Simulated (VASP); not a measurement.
# AlCo (Pm-3m) in VASP: single point with PBE

Aim: the single point of AlCo with PBE.

All numbers are computed with VASP 6.6.1; they aren't measurements. Logs are shortened: lines on timing, memory, paths and dates and some standing lists are left out, and cuts for length are marked.

**1. The cell of the first run**

It takes space group Pm-3m (No. 221, cubic). The conventional cell has a = 2.852 Å, b = 2.852 Å, c = 2.852 Å, α = 90.00°, β = 90.00°, γ = 90.00°. Within 3.3 Å of Al (site symmetry m-3m) lie 8 Co at 2.47 Å and 6 Al at 2.85 Å. Co (site symmetry m-3m) has 8 Al at 2.47 Å and 6 Co at 2.85 Å within 3.3 Å.

The cell was generated, and may not be a known phase.

**2. Single point, PBE**

INCAR reads:

```
SYSTEM = AlCo
ALGO = Fast ; EDIFF = 1E-7
ENCUT = 520 ; GGA = PE
ISIF = 2 ; ISMEAR = 0
LASPH = .True. ; LCHARG = .True.
LELF = .True. ; LREAL = .False.
LVHAR = .True. ; LWAVE = .False.
NBANDS = 13 ; NELM = 60
PREC = Accurate ; SIGMA = 0.1
```

KPOINTS reads:

```
k-points
0
Gamma
  20 20 20
  0 0 0
```

POSCAR reads:

```
AlCo
1.0
    2.8517200458      0.0000000000      0.0000000000
    0.0000000000      2.8517200458      0.0000000000
    0.0000000000      0.0000000000      2.8519109198
Al Co
1 1
Direct
    0.5000000000      0.5000000000      0.5000000000
    0.0000000000      0.0000000000      0.0000000000
```

Potentials or basis: VASP PAW PBE potentials, release 64 (Al, Co).

On the command line:

```sh
> cat potpaw_PBE.64/Al/POTCAR potpaw_PBE.64/Co/POTCAR > POTCAR
> mpirun -np 1 vasp_std > vasp.out
```

OUTCAR:

```text
SYSTEM = AlCo
   EDIFF = 1E-7
   ENCUT = 520
   GGA = PE
   ISIF = 2
   ISMEAR = 0
   LASPH = .True.
   LREAL = .False.
   NELM = 60
   PREC = Accurate

 ion  position               nearest neighbor table
   1  0.500  0.500  0.500-   2 2.47   2 2.47   2 2.47   2 2.47   2 2.47   2 2.47   2 2.47   2 2.47

   2  0.000  0.000  0.000-   1 2.47   1 2.47   1 2.47   1 2.47   1 2.47   1 2.47   1 2.47   1 2.47

  LATTYP: Found a simple tetragonal cell.
 ALAT       =     2.8517200458
 C/A-ratio  =     1.0000669329

  Lattice vectors:

 A1 = (   2.8517200458,   0.0000000000,   0.0000000000)
 A2 = (   0.0000000000,   2.8517200458,   0.0000000000)
 A3 = (   0.0000000000,   0.0000000000,   2.8519109198)

Analysis of symmetry for initial positions (statically):
=====================================================================
 Subroutine PRICEL returns:
 Original cell was already a primitive cell.

 Routine SETGRP: Setting up the symmetry group for a
 simple tetragonal supercell.

 Subroutine GETGRP returns: Found 16 space group operations
 (whereof 16 operations were pure point group operations)
 out of a pool of 16 trial point group operations.

The static configuration has the point symmetry D_4h.

Analysis of symmetry for dynamics (positions and initial velocities):
=====================================================================
 Subroutine PRICEL returns:
 Original cell was already a primitive cell.

 Routine SETGRP: Setting up the symmetry group for a
 simple tetragonal supercell.

 Subroutine GETGRP returns: Found 16 space group operations
 (whereof 16 operations were pure point group operations)
 out of a pool of 16 trial point group operations.

The dynamic configuration has the point symmetry D_4h.

 Subroutine INISYM returns: Found 16 space group operations
 (whereof 16 operations are pure point group operations),
 and found     1 'primitive' translations

----------------------------------------------------------------------------------------

                                     Primitive cell

  volume of cell :      23.1926

  direct lattice vectors                    reciprocal lattice vectors
     2.851720046  0.000000000  0.000000000     0.350665558  0.000000000  0.000000000
     0.000000000  2.851720046  0.000000000     0.000000000  0.350665558  0.000000000
     0.000000000  0.000000000  2.851910920     0.000000000  0.000000000  0.350642088

  length of vectors
     2.851720046  2.851720046  2.851910920     0.350665558  0.350665558  0.350642088

  position of ions in fractional coordinates (direct lattice)
     0.500000000  0.500000000  0.500000000
     0.000000000  0.000000000  0.000000000

[... 91 lines left out ...]
   ISMEAR =     0;   SIGMA  =   0.10  broadening in eV -4-tet -1-fermi 0-gaus
   EFERMI_NEDOS =   21; number of points for ismear=-14 and -15
   IALGO  =     68    algorithm
   IMIX   =      4    mixing-type and parameters
     AMIX     =   0.40;   BMIX     =  1.00
     AMIX_MAG =   1.60;   BMIX_MAG =  1.00
  volume/ion in A,a.u.               =      11.60        78.26
  Fermi-wavevector in a.u.,A,eV,Ry     =   1.314272  2.483614 23.501500  1.727312
  Thomas-Fermi vector in A             =   2.444537
   LORBIT       =      0    0 simple, 1 ext, 2 COOP (PROOUT), +10 PAW based schemes
   GGA     = PE    functional components
   LHFCALC =     F    Hartree Fock is set to
   AEXX    =    0.0000 exact exchange contribution
   IVDW    =     0    specifies the selected vdW correction
   LEPSILON=     F    determine dielectric tensor
   LRPA    =     F    only Hartree local field effects (RPA)
 non-spin polarized calculation
 RMM-DIIS sequential band-by-band and
 Gauss-broadening in eV      SIGMA  =   0.10
  energy-cutoff  :      520.00
  volume of cell :       23.19
 maximum number of plane-waves:       647
 NGX is ok and might be reduce to    24
   NGX = 11   NGY = 11   NGZ = 11

 number of electron      11.9999996 magnetization

 Free energy of the ion-electron system (eV)
  ---------------------------------------------------
  ext. energy  EPLUGINS =         0.00000000
  ---------------------------------------------------
  free energy    TOTEN  =       -11.99065563 eV

  energy without entropy =      -11.98700817  energy(sigma->0) =      -11.98883190

 E-fermi :  10.5555     XC(G=0): -12.2561

 val. band max:       10.5531888127   @ k =   0.5000   0.3500   0.0500
 cond. band min:      10.5673722570   @ k =   0.4000   0.1500   0.5000
 fundamental gap:      0.0141834443
 Fermi energy:        10.5555235584

 k-point     1 :       0.0000    0.0000    0.0000
  band No.  band energies     occupation
      1      -0.5123      2.00000
      2       7.5982      2.00000
      3       7.5983      2.00000
      4       9.7078      2.00000
      5       9.7078      2.00000
      6       9.7080      2.00000
      7      16.5034      0.00000
      8      16.5059      0.00000
      9      16.5059      0.00000
     10      19.2752      0.00000
     11      19.2757      0.00000
     12      25.6658      0.00000
     13      32.1451      0.00000
[... 354 lines left out ...]
  band No.  band energies     occupation
      1       0.4217      2.00000
      2       7.4613      2.00000
      3       7.7858      2.00000
      4       9.2395      2.00000
      5       9.3792      2.00000
      6       9.6575      2.00000
      7      13.0489      0.00000
      8      15.8799      0.00000
      9      17.7462      0.00000
     10      20.1175      0.00000
     11      23.1544      0.00000
     12      26.2285      0.00000
     13      28.0526      0.00000

 [... further k-points ...]

------------------------ aborting loop because EDIFF is reached ----------------------------------------

  FORCE on cell =-STRESS in cart. coord.  units (eV):
  Direction    XX          YY          ZZ          XY          YZ          ZX
  --------------------------------------------------------------------------------------
  -------------------------------------------------------------------------------------
  Total       -0.0079263     -0.0079263     -0.0095953      0.0000000      0.0000000      0.0000000
  in kB       -0.5475563     -0.5475563     -0.6628574      0.0000000      0.0000000      0.0000000
  external PRESSURE =      -0.5859900 kB  Pullay stress =       0.0000000 kB

 VOLUME and BASIS-vectors are now :
 -----------------------------------------------------------------------------
  energy-cutoff  :      520.00
  volume of cell :       23.19
      direct lattice vectors                 reciprocal lattice vectors
     2.851720046  0.000000000  0.000000000     0.350665558  0.000000000  0.000000000
     0.000000000  2.851720046  0.000000000     0.000000000  0.350665558  0.000000000
     0.000000000  0.000000000  2.851910920     0.000000000  0.000000000  0.350642088

 POSITION                                       TOTAL-FORCE (eV/Angst)
 -----------------------------------------------------------------------------------
      1.42586      1.42586      1.42596         0.000000      0.000000      0.000000
      0.00000      0.00000      0.00000         0.000000      0.000000      0.000000
 -----------------------------------------------------------------------------------
    total drift:                                0.000000      0.000000      0.000000

  FREE ENERGIE OF THE ION-ELECTRON SYSTEM (eV)
  ---------------------------------------------------
  free  energy   TOTEN  =       -11.9906556287 eV

  energy  without entropy=      -11.9870081736  energy(sigma->0) =      -11.98883190
```

OSZICAR:

```text
N       E                     dE             d eps       ncg     rms          rms(c)
DAV:   1     0.373858550557E+02    0.37386E+02   -0.52285E+03 19081   0.974E+02
DAV:   2    -0.120010655988E+02   -0.49387E+02   -0.45089E+02 19991   0.173E+02
DAV:   3    -0.136336037280E+02   -0.16325E+01   -0.16211E+01 23097   0.365E+01
DAV:   4    -0.136596754448E+02   -0.26072E-01   -0.26064E-01 22574   0.413E+00
DAV:   5    -0.136605604725E+02   -0.88503E-03   -0.88501E-03 23965   0.803E-01    0.125E+01
RMM:   6    -0.164804915412E+02   -0.28199E+01   -0.16128E+01 22324   0.517E+01    0.186E+01
RMM:   7    -0.120152714232E+02    0.44652E+01   -0.48772E+00 20135   0.274E+01    0.257E+00
RMM:   8    -0.120010189281E+02    0.14252E-01   -0.34154E-02 20798   0.143E+00    0.107E+00
RMM:   9    -0.120093310457E+02   -0.83121E-02   -0.41348E-02 22473   0.177E+00    0.120E+00
RMM:  10    -0.119906704962E+02    0.18661E-01   -0.17719E-02 22034   0.179E+00    0.130E-01
RMM:  11    -0.119907952118E+02   -0.12472E-03   -0.75062E-04 24462   0.199E-01    0.123E-01
RMM:  12    -0.119906479273E+02    0.14728E-03   -0.32192E-04 25913   0.163E-01    0.172E-02
RMM:  13    -0.119906570928E+02   -0.91655E-05   -0.76712E-05 26045   0.649E-02    0.229E-02
RMM:  14    -0.119906550058E+02    0.20870E-05   -0.14716E-05 26125   0.342E-02    0.487E-03
RMM:  15    -0.119906555958E+02   -0.58993E-06   -0.52541E-06 26371   0.177E-02    0.522E-03
RMM:  16    -0.119906557013E+02   -0.10554E-06   -0.10373E-06 24521   0.593E-03    0.627E-03
RMM:  17    -0.119906555865E+02    0.11486E-06   -0.18640E-07 17838   0.420E-03    0.294E-03
RMM:  18    -0.119906556287E+02   -0.42261E-07   -0.50703E-08 11733   0.170E-03
   1 F= -.11990656E+02 E0= -.11988832E+02  d E =-.364746E-02
```

Wall time 2.9 min (1 thread of Intel Xeon Platinum 8375C at 2.90GHz (Ice Lake), shared host); peak memory 0.34 GiB.

What came out:

| Property | Result |
| --- | --- |
| Free energy | -11.9907 eV |
| Pressure | -0.1 GPa |
| Band gap on the k mesh | zero (bands 6 and 7 overlap by 2.63 eV) |

Caveat: the run has no spin polarisation.
